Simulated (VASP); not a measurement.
The system is AlNi3.

```
Al Ni
1.0
     0.00000    2.71758    2.71758
     2.71758    0.00000    2.71758
     2.71758    2.71758    0.00000
Al Ni
1 3
Direct
  0.50000 0.50000 0.50000
  0.25000 0.25000 0.25000
  0.00000 0.00000 0.00000
  0.75000 0.75000 0.75000
```

Base run:

| Quantity | Value |
| --- | --- |
| Program | VASP 6.6.1 |
| Functional | PBE |
| Potentials or basis | VASP PAW PBE potentials, release 64 (Al, Ni) |
| Cutoff | 520 eV |
| k mesh | 14 × 14 × 14 |
| Occupations | gaussian, width 0.15 eV |
| Spin | collinear spin, ferromagnetic start |
| Starting moments | [0.0, 1.0, 1.0, 1.0] μB |
| Fixed moment | 3 μB |

Its results: pressure 39.1 GPa; site moments Al +0.06; Ni +0.88, +1.00 (each value once) μB.

Question: The run is repeated on the same cell with these changes: fixed moment from 3 μB to 0.75 μB; moments at the start from [0.0, 1.0, 1.0, 1.0] to [0.0, 0.25, 0.25, 0.25]. What comes out?

Answer: Pressure 31.3 GPa; site moments Al +0.01; Ni +0.21, +0.31 (each value once) μB.

Caveats: the cell stands under pressure; the total moment is fixed, so each spin has its own Fermi level and the state may be an excited one.

Timing: two timed runs behind this (PBE single point; inputs of 4 atoms) needed 1.9 min of wall time each, on one MPI rank of Intel Xeon 6975P-C (Granite Rapids). Launch command: `mpirun -np 1 vasp_std > vasp.out`. The hosts were shared, so the times are rough.
